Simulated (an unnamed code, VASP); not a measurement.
NiCl4: VASP beside the unnamed code

INCAR

```
SYSTEM = NiCl4
ALGO     = Normal         ! electronic algorithm
EDIFF    = 1E-6           ! SCF threshold, eV
EDIFFG   = -0.08          ! ionic threshold
ENCUT    = 600            ! plane-wave cutoff, eV
GGA      = PE             ! functional
IBRION   = 2              ! ionic algorithm
ISIF     = 3              ! what is computed and relaxed
ISMEAR   = 0              ! smearing method
ISPIN    = 2              ! spin polarisation
LASPH    = .True.         ! aspherical terms in the spheres
LCHARG   = .False.        ! write CHGCAR
LMAXMIX  = 4              ! l up to which the mixer works
LORBIT   = 11             ! projections on sites
LREAL    = .False.        ! projectors in reciprocal space
LWAVE    = .False.        ! write WAVECAR
MAGMOM   = 2 0 0 0 0      ! initial moments
NELM     = 150            ! most SCF steps
NSW      = 36             ! ionic steps
PREC     = Accurate       ! precision mode
SIGMA    = 0.15           ! smearing width, eV
```

KPOINTS

```
k-points
0
Gamma
  3 3 3
  0 0 0
```

POSCAR

```
NiCl4
1.0
   -2.9307997000      3.4558877000      3.5750826200
    2.9307997000     -3.4558877000      3.5750826200
    2.9307997000      3.4558877000     -3.5750826200
Ni Cl
1 4
Direct
    0.0000000000      0.0000000000      0.0000000000
    0.0000000000      0.0000000000      0.5000000000
    0.0000000000      0.5000000000      0.0000000000
    0.5000000000      0.5000000000      0.5000000000
    0.5000000000      0.0000000000      0.0000000000
```

Input for the unnamed code:

```yaml
crystal:
  lattice:
    - [-2.9307997, 3.4558877, 3.57508262]
    - [2.9307997, -3.4558877, 3.57508262]
    - [2.9307997, 3.4558877, -3.57508262]
  atoms:
    - { symbol: Ni, position: [0.0, 0.0, 0.0], spin: 2.0 }
    - { symbol: Cl, position: [0.0, 0.0, 0.5] }
    - { symbol: Cl, position: [0.0, 0.5, 0.0] }
    - { symbol: Cl, position: [0.5, 0.5, 0.5] }
    - { symbol: Cl, position: [0.5, 0.0, 0.0] }
basis:
  ecutwfc: 420
kpoints:
  mp_grid: { grid: [3, 3, 3] }
hamiltonian:
  xc: pbe
scf:
  occupations: { method: gaussian, width: 0.15 }
  lower_state_search: "off"
output:
  forces: true
  stress: true
  eigenvalues: true
  populations: true
magnetization:
  spin_polarized: true
relax:
  adjacent_minimum: "off"
  f_tol: 0.08
  max_steps: 16
  cell: { stress_tol: 0.8 }
```

Alike in both runs: task relaxation of cell and atoms; functional PBE; k mesh 3 × 3 × 3; occupations gaussian, width 0.15 eV; collinear spin.

|  | VASP | unnamed code |
| --- | --- | --- |
| version | VASP 6.6.1 | unnamed code |
| potentials or method | VASP PAW PBE potentials, release 64 (Ni, Cl), cutoff 600 eV | scalar-relativistic, plane waves, PAW |
| valence electrons in the cell | 38 | 46 |

|  | VASP | unnamed code | unnamed code less VASP |
| --- | --- | --- | --- |
| gap on the k mesh at the Fermi level, each at its own relaxed structure (eV) | none | none | - |
| net moment per atom (μB) | 0.27 | 0.25 | -0.012 |
| size of the moment on the site where the two differ most (μB) | 1.02 | 0.99 | -0.032 |
| relaxed volume (Å³/atom) | 21.20 | 20.82 | -0.372 |
| relaxed cell length with the largest relative difference (Å) | 5.190 | 5.157 | -0.0335 |

Site moments also hang on the region over which each program counts them. A gap of «none» marks a metal or a gap that the smearing closes. VASP's potentials hold 38 valence electrons a cell and the unnamed code's 46, so a difference there can come from the potentials and not from the codes.

The k mesh is coarse, so the values compare programs but aren't converged. Noted on VASP's run: the volume moved by over 15 %.

Time and hardware:

|  | VASP | unnamed code |
| --- | --- | --- |
| wall time | not given | 122 s |
| run on | 1 core | 1 thread |
| processor | Intel Xeon 6975P-C (Granite Rapids) | Intel Xeon at 2.5 GHz (Skylake/Cascade Lake) |
| launch command | `mpirun -np 1 vasp_std > vasp.out` | `dft run input.yaml --threads 1 --pin off --max-ram 2560MiB --backend cpu --events-out ev --progress --plain --runs-dir out` |

Each run was timed once on a host shared with other jobs, which can slow it. The unnamed code's time covers its whole relaxation, of 6 steps. The unnamed code was a development build.
